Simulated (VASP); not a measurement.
ZrO2:

```xyz
6
Lattice="-2.0209 2.0209 5.3813 2.0209 -2.0209 5.3813 2.0209 2.0209 -5.3813" Properties=species:S:1:pos:R:3 pbc="T T T"
Zr    0.0000    2.0209    2.6906
Zr    0.0000    0.0000    0.0000
O     0.0000    2.0209    0.5208
O     0.0000    2.0209    4.8605
O     0.0000    0.0000    2.1698
O     0.0000    0.0000    8.5928
```

Base run:

```yaml
Program: VASP 6.6.1
Functional: LDA
Potentials_or_basis: VASP PAW LDA potentials, release 64 (Zr_sv, O)
Cutoff: 600 eV
k_mesh: 9 × 9 × 9
Occupations: fermi-dirac, width 0.05 eV
Spin: no spin polarisation
```

Its results: band gap on the k mesh 3.75 eV (least direct gap 3.97 eV); pressure -9.3 GPa; largest force 0.216 eV/Å.

Task: The run is repeated on the same cell with these changes: functional from LDA to PBEsol; potentials or basis from VASP PAW LDA potentials, release 64 (Zr_sv, O) to VASP PAW PBE potentials, release 64 (Zr_sv, O). What comes out?

Result: Band gap on the k mesh 3.80 eV (least direct gap 4.02 eV); pressure -5.6 GPa; largest force 0.144 eV/Å.

Caveats: the cell stands under tension; the PAW data sets were made with another functional, which shifts forces and pressure a little (at least some runs).

A k mesh can miss the band edges.

Wall-clock times with 6 atoms in the input: LDA single point, 15 min; PBEsol single point, 16 min. They ran on one MPI rank of virtual AMD Turin. Launch command: `mpirun -np 1 vasp_std > vasp.out`. Each time covers all that its run computed. The hosts were shared, so the times are rough.
